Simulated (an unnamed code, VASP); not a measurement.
# Two plane-wave programs on H

File INCAR:

```
SYSTEM = H
  ALGO = Normal
  DIPOL = 0.5 0.5 0.635
  EDIFF = 1E-6
  ENCUT = 520
  GGA = PE
  IDIPOL = 3
  ISIF = 2
  ISMEAR = 0
  ISPIN = 2
  IVDW = 12
  LASPH = .TRUE.
  LCHARG = .FALSE.
  LDIPOL = .TRUE.
  LORBIT = 11
  LREAL = .FALSE.
  LWAVE = .FALSE.
  MAGMOM = 1
  NBANDS = 10
  NELM = 150
  PREC = Accurate
  SIGMA = 0.05
```

KPOINTS

```
k-points
0
G
  2 3 1
  0 0 0
```

File POSCAR:

```
H
1.0
    7.5747420722      0.0000000000      0.0000000000
   -1.8936855181      5.1466543507      0.0000000000
    0.0000000000      0.0000000000     23.8678571371
H
1
Direct
    0.3325016260      0.3301527266      0.6345353036
```

Input for the unnamed code:

```yaml
crystal:
  lattice:
    - [7.5747420722, 0.0, 0.0]
    - [-1.8936855181, 5.1466543507, 0.0]
    - [0.0, 0.0, 23.8678571371]
  atoms:
    - { symbol: H, position: [0.332501626, 0.3301527266, 0.6345353036], spin: 1.0 }
basis:
  ecutwfc: 420
kpoints:
  mp_grid: { grid: [2, 3, 1] }
hamiltonian:
  xc: pbe
  dispersion: d3bj
scf:
  occupations: { method: gaussian, width: 0.05 }
output:
  forces: true
  eigenvalues: true
  populations: true
  write_density: true
  volumetric_format: npy
magnetization:
  spin_polarized: true
efield:
  axis: 3
  dipole_correction: true
  ramp_width: 0.04
```

Alike in both runs: task single point; functional PBE; dispersion D3(BJ); k mesh 2 × 3 × 1; occupations gaussian, width 0.05 eV; collinear spin.

|  | VASP | unnamed code |
| --- | --- | --- |
| version | VASP 6.6.1 | unnamed code |
| potentials or method | VASP PAW PBE potentials, release 64 (H) | scalar-relativistic, plane waves, PAW |
| plane-wave cutoff (eV) | 520 | 420 |
| valence electrons in the cell | 1 | 1 |

The unnamed code gave:

| Property | Result |
| --- | --- |
| gap on the k mesh at the Fermi level (eV) | 7.21 |
| net moment per atom (μB) | 1.00 |
| size of the moment on the site where the two differ most (μB) | 0.99 |

Problem. Estimate VASP's values.

Solution. gap on the k mesh at the Fermi level (eV): 7.21; net moment per atom (μB): 1.00; size of the moment on the site where the two differ most (μB): 0.38.

Site moments also hang on the region over which each program counts them. The unnamed code's warnings: nearly empty spin channel levels not settled, published levels not confirmed, stability check not made.

The k mesh is coarse, so the values compare programs but aren't converged.

How long it took:

|  | unnamed code | VASP |
| --- | --- | --- |
| wall time | 2.3 s | not given |
| run on | 8 threads | 1 core |
| processor | Intel Xeon 6975P-C (Granite Rapids) | Intel Xeon Platinum 8375C (Ice Lake) |
| launch command | `dft run input.yaml --threads 8 --pin off --max-ram 20480MiB --backend cpu --events-out ev --progress --plain --runs-dir out` | `mpirun -np 1 vasp_std > vasp.out` |

Each time is that of a single run on a host shared with other jobs, which can slow it. A run may also have computed things that aren't shown. The unnamed code was a development build.
